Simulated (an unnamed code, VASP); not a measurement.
GaCo: VASP beside the unnamed code

File INCAR:

```
ALGO = Normal
EDIFF = 1E-6
ENCUT = 520
GGA = PE
ISIF = 2
ISMEAR = 0
ISPIN = 2
LASPH = T
LCHARG = T
LELF = T
LMAXMIX = 4
LORBIT = 11
LREAL = F
LVHAR = T
LWAVE = F
MAGMOM = -0.01 0.18
NBANDS = 22
NELM = 150
PREC = Accurate
SIGMA = 0.1
```

File KPOINTS:

```
k-points
0
Gamma
  14 14 14
```

The input POSCAR:

```
GaCo
1.0
    2.8229364051      0.0000000000      0.0000000000
    0.0000000000      2.8229364051      0.0000000000
    0.0000000000      0.0000000000      2.8229364051
Ga Co
1 1
Direct
    0.5000000000      0.5000000000      0.5000000000
    0.0000000000      0.0000000000      0.0000000000
```

Input for the unnamed code:

```yaml
crystal:
  lattice:
    - [2.8229364051, 0.0, 0.0]
    - [0.0, 2.8229364051, 0.0]
    - [0.0, 0.0, 2.8229364051]
  atoms:
    - { symbol: Ga, position: [0.5, 0.5, 0.5], spin: -0.01 }
    - { symbol: Co, position: [0.0, 0.0, 0.0], spin: 0.18 }
basis:
  ecutwfc: 420
kpoints:
  mp_grid: { grid: [14, 14, 14] }
hamiltonian:
  xc: pbe
scf:
  occupations: { method: gaussian, width: 0.1 }
output:
  forces: true
  stress: true
  eigenvalues: true
  populations: true
magnetization:
  spin_polarized: true
```

Alike in both runs: task single point; functional PBE; k mesh 14 × 14 × 14; occupations gaussian, width 0.1 eV; collinear spin.

|  | VASP | unnamed code |
| --- | --- | --- |
| version | VASP 6.6.1 | unnamed code |
| potentials or method | VASP PAW PBE potentials, release 64 (Ga_d, Co) | scalar-relativistic, plane waves, PAW |
| plane-wave cutoff (eV) | 520 | 420 |
| valence electrons in the cell | 22 | 30 |

|  | VASP | unnamed code | unnamed code less VASP |
| --- | --- | --- | --- |
| gap on the k mesh at the Fermi level (eV) | none | none | - |
| pressure (GPa) | 12.9 | 12.6 | -0.30 |
| net moment per atom (μB) | 0.00 | 0.00 | -0.001 |

A gap of «none» marks a metal or a gap that the smearing closes. With one functional, cell and mesh, what is left measures potentials, basis and numerics. VASP's potentials hold 22 valence electrons a cell and the unnamed code's 30, so a difference there can come from the potentials and not from the codes. The unnamed code's warnings: seeded moment not kept.

How long it took:

- unnamed code: 29 s of wall time on 1 thread (processor not recorded), started by `dft run input.yaml --threads 1 --pin off --max-ram 2560MiB --backend cpu --events-out ev --progress --plain --runs-dir out`.

Each run was timed once on a host shared with other jobs, which can slow it. A run may also have computed things that aren't shown. The unnamed code was a development build. These times show the scale of the cost.
